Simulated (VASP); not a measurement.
# Au (Fm-3m) in VASP: relaxation of cell and atoms with LDA

Aim: the relaxation of cell and atoms of Au with LDA.

Program: VASP 6.6.1. These are calculated values, not measurements. Logs are shortened: lines on timing, memory, paths and dates and some standing lists are left out, and cuts for length are marked.

## 1. The cell of the first run

It takes space group Fm-3m (No. 225, cubic). Conventional cell: a = 4.046 Å, b = 4.046 Å, c = 4.046 Å, α = 90.00°, β = 90.00°, γ = 90.00°. Au (site symmetry m-3m) has 12 Au at 2.86 Å within 3.8 Å.

## 2. Relaxation of cell and atoms, LDA

INCAR reads:

```
PREC = Accurate
ENCUT = 500
EDIFF = 1E-7
ISMEAR = -1
SIGMA = 0.08
LREAL = False
LASPH = True
NELM = 120
ALGO = Normal
ISIF = 3
LWAVE = False
LCHARG = False
IBRION = 2
NSW = 60
EDIFFG = -0.005
GGA_COMPAT = False
NELMIN = 4
```

KPOINTS reads:

```
regular mesh
0
Gamma
  18 18 18
```

POSCAR reads:

```
Au
1.0
    0.0000000000      2.0229441107      2.0229441107
    2.0229441107      0.0000000000      2.0229441107
    2.0229441107      2.0229441107      0.0000000000
Au
1
Direct
    0.0000000000      0.0000000000      0.0000000000
```

Potentials or basis: VASP PAW LDA potentials, release 64 (Au).

Started as:

```bash
$ cat potpaw_LDA.64/Au/POTCAR > POTCAR
$ mpirun -np 1 vasp_std > vasp.out
```

OUTCAR:

```text
PREC = Accurate
   ENCUT = 500
   EDIFF = 1E-7
   ISMEAR = -1
   LREAL = False
   LASPH = True
   NELM = 120
   ISIF = 3
   IBRION = 2
   NSW = 60
   EDIFFG = -0.005
   NELMIN = 4

 ion  position               nearest neighbor table
   1  0.000  0.000  0.000-

  LATTYP: Found a face centered cubic cell.
 ALAT       =     4.0458882214

  Lattice vectors:

 A1 = (   0.0000000000,   2.0229441107,   2.0229441107)
 A2 = (   2.0229441107,   0.0000000000,   2.0229441107)
 A3 = (   2.0229441107,   2.0229441107,   0.0000000000)

Analysis of symmetry for initial positions (statically):
=====================================================================
 Subroutine PRICEL returns:
 Original cell was already a primitive cell.

 Routine SETGRP: Setting up the symmetry group for a
 face centered cubic supercell.

 Subroutine GETGRP returns: Found 48 space group operations
 (whereof 48 operations were pure point group operations)
 out of a pool of 48 trial point group operations.

The static configuration has the point symmetry O_h .

Analysis of symmetry for dynamics (positions and initial velocities):
=====================================================================
 Subroutine PRICEL returns:
 Original cell was already a primitive cell.

 Routine SETGRP: Setting up the symmetry group for a
 face centered cubic supercell.

 Subroutine GETGRP returns: Found 48 space group operations
 (whereof 48 operations were pure point group operations)
 out of a pool of 48 trial point group operations.

The dynamic configuration has the point symmetry O_h .

 Subroutine INISYM returns: Found 48 space group operations
 (whereof 48 operations are pure point group operations),
 and found     1 'primitive' translations

----------------------------------------------------------------------------------------

                                     Primitive cell

  volume of cell :      16.5570

  direct lattice vectors                    reciprocal lattice vectors
     0.000000000  2.022944111  2.022944111    -0.247164515  0.247164515  0.247164515
     2.022944111  0.000000000  2.022944111     0.247164515 -0.247164515  0.247164515
     2.022944111  2.022944111  0.000000000     0.247164515  0.247164515 -0.247164515

  length of vectors
     2.860874997  2.860874997  2.860874997     0.428101498  0.428101498  0.428101498

  position of ions in fractional coordinates (direct lattice)
     0.000000000  0.000000000  0.000000000

[... 85 lines left out ...]
   PSTRESS=    0.0 pullay stress
   NELECT =      11.0000    total number of electrons
   NUPDOWN=      -1.0000    fix difference up-down
   EMIN   =  10.00;   EMAX   =-10.00  energy-range for DOS
   EFERMI =   0.00;   METHOD = LEGACY
   ISMEAR =    -1;   SIGMA  =   0.08  broadening in eV -4-tet -1-fermi 0-gaus
   EFERMI_NEDOS =   21; number of points for ismear=-14 and -15
   IALGO  =     38    algorithm
   IMIX   =      4    mixing-type and parameters
     AMIX     =   0.40;   BMIX     =  1.00
     AMIX_MAG =   1.60;   BMIX_MAG =  1.00
  volume/ion in A,a.u.               =      16.56       111.73
  Fermi-wavevector in a.u.,A,eV,Ry     =   1.428494  2.699463 27.763993  2.040596
  Thomas-Fermi vector in A             =   2.548550
   LORBIT       =      0    0 simple, 1 ext, 2 COOP (PROOUT), +10 PAW based schemes
   GGA     = CA    functional components
   LHFCALC =     F    Hartree Fock is set to
   AEXX    =    0.0000 exact exchange contribution
   IVDW    =     0    specifies the selected vdW correction
   LEPSILON=     F    determine dielectric tensor
   LRPA    =     F    only Hartree local field effects (RPA)
 conjugate gradient relaxation of ions
 non-spin polarized calculation
  energy-cutoff  :      500.00
  volume of cell :       16.56
 maximum number of plane-waves:       444
 NGX is ok and might be reduce to    24

--------------------------------------- Ionic step        1  -------------------------------------------

 number of electron      10.9999999 magnetization

 Free energy of the ion-electron system (eV)
  ---------------------------------------------------
  ext. energy  EPLUGINS =         0.00000000
  ---------------------------------------------------
  free energy    TOTEN  =        -4.44820442 eV

  energy without entropy =       -4.44233577  energy(sigma->0) =       -4.44527009

------------------------ aborting loop because EDIFF is reached ----------------------------------------

  FORCE on cell =-STRESS in cart. coord.  units (eV):
  Direction    XX          YY          ZZ          XY          YZ          ZX
  --------------------------------------------------------------------------------------
  -------------------------------------------------------------------------------------
  Total        0.0869146      0.0869146      0.0869146      0.0000000      0.0000000      0.0000000
  in kB        8.4104943      8.4104943      8.4104943      0.0000000      0.0000000      0.0000000
  external PRESSURE =       8.4104943 kB  Pullay stress =       0.0000000 kB
[... 57 lines left out ...]
--------------------------------------- Ionic step        3  -------------------------------------------

 number of electron      10.9999999 magnetization

 Free energy of the ion-electron system (eV)
  ---------------------------------------------------
  ext. energy  EPLUGINS =         0.00000000
  ---------------------------------------------------
  free energy    TOTEN  =        -4.44839139 eV

  energy without entropy =       -4.44254508  energy(sigma->0) =       -4.44546824

 E-fermi :   9.6952     XC(G=0): -13.1255

 val. band max:        9.6758550707   @ k =   0.4444   0.4444   0.0000
 cond. band min:       9.6962185948   @ k =   0.5000   0.2778   0.1111
 fundamental gap:      0.0203635241
 Fermi energy:         9.6951920768

 k-point     1 :       0.0000    0.0000    0.0000
  band No.  band energies     occupation
      1      -0.4710      2.00000
      2       4.8612      2.00000
      3       4.8612      2.00000
      4       4.8612      2.00000
      5       6.4677      2.00000
      6       6.4677      2.00000
      7      24.1552      0.00000
      8      28.2514      0.00000
      9      28.2514      0.00000
[... 265 lines left out ...]
 k-point    24 :      -0.2222    0.0556    0.0000
  band No.  band energies     occupation
      1       1.3630      2.00000
      2       4.5746      2.00000
      3       5.1819      2.00000
      4       5.2222      2.00000
      5       6.3610      2.00000
      6       6.8687      2.00000
      7      21.4242      0.00000
      8      25.3400      0.00000
      9      28.4253      0.00000

 [... further k-points ...]
[... 5 lines left out ...]
  --------------------------------------------------------------------------------------
  -------------------------------------------------------------------------------------
  Total       -0.0002163     -0.0002163     -0.0002163     -0.0000000      0.0000000      0.0000000
  in kB       -0.0208414     -0.0208414     -0.0208414     -0.0000000      0.0000000      0.0000000
  external PRESSURE =      -0.0208414 kB  Pullay stress =       0.0000000 kB
[... 16 lines left out ...]
  FREE ENERGIE OF THE ION-ELECTRON SYSTEM (eV)
  ---------------------------------------------------
  free  energy   TOTEN  =        -4.4483913928 eV

  energy  without entropy=       -4.4425450822  energy(sigma->0) =       -4.44546824

 reached required accuracy - stopping structural energy minimisation
```

OSZICAR:

```text
N       E                     dE             d eps       ncg     rms          rms(c)
DAV:   1     0.397000787402E+02    0.39700E+02   -0.57857E+03  3926   0.106E+03
DAV:   2    -0.440101635639E+01   -0.44101E+02   -0.41357E+02  3642   0.196E+02
DAV:   3    -0.477503856249E+01   -0.37402E+00   -0.37364E+00  4180   0.187E+01
[... 21 lines left out ...]
DAV:   3    -0.444839409507E+01    0.34516E-03   -0.15876E-03  3633   0.372E-01    0.159E-01
DAV:   4    -0.444839138430E+01    0.27108E-05   -0.62662E-05  3722   0.655E-02    0.705E-03
DAV:   5    -0.444839124614E+01    0.13816E-06   -0.97876E-07  3762   0.108E-02    0.864E-04
DAV:   6    -0.444839139258E+01   -0.14644E-06   -0.37966E-08  2951   0.148E-03    0.148E-04
DAV:   7    -0.444839139284E+01   -0.25307E-09   -0.13435E-09  1755   0.317E-04
   3 F= -.44483914E+01 E0= -.44454682E+01  d E =-.186975E-03
```

Wall time 35 s (1 thread of Intel Xeon 8481C, shared host); peak memory 0.16 GiB.

What came out:

| Item | Value |
| --- | --- |
| Free energy | -4.4484 eV |
| Relaxed volume | 16.63 Å³/atom |
| Relaxed cell | a = 2.865 Å, b = 2.865 Å, c = 2.865 Å, α = 60.00°, β = 60.00°, γ = 60.00° |
| Space group after relaxing (to 0.1 Å) | Fm-3m (No. 225) |
| Energy gained by relaxing | 0.2 meV/atom |
| Ionic steps | 3 |
| Pressure after relaxing | 0.0 GPa |
| Band gap on the k mesh | zero (an odd number of electrons rules out a gap without spin polarisation) |

Step by step:
| step | energy change (eV) | largest force (eV/Å) | pressure (GPa) | volume (Å³) |
| --- | --- | --- | --- | --- |
| 1 | 0.0000 | 0.0000 | 0.84 | 16.56 |
| 2 | 0.0005 | 0.0000 | -1.55 | 16.77 |
| 3 | -0.0002 | 0.0000 | 0.00 | 16.63 |

Final structure:
```
Au
1.0
     0.00000    2.02586    2.02586
     2.02586    0.00000    2.02586
     2.02586    2.02586    0.00000
Au
1
Cartesian
  0.0000 0.0000 0.0000
```

Levels at points of the mesh, in eV from the Fermi level:
| k point | band 4 | band 5 | band 6 | band 7 | band 8 | band 9 |
| --- | --- | --- | --- | --- | --- | --- |
| (0.00, 0.00, 0.00) | -4.83 | -3.23 | -3.23 | 14.46 | 18.56 | 18.56 |
| (0.50, 0.00, 0.00) | -1.97 | -1.97 | -1.11 | 3.20 | 13.92 | 17.21 |
| (0.50, 0.50, 0.00) | -1.63 | -1.63 | 0.90 | 5.96 | 10.00 | 10.00 |

Caveat: spin-orbit coupling is left out, which moves the levels of the heavy elements.

The gap in the log of VASP goes by the Fermi energy; the results here count the filled bands.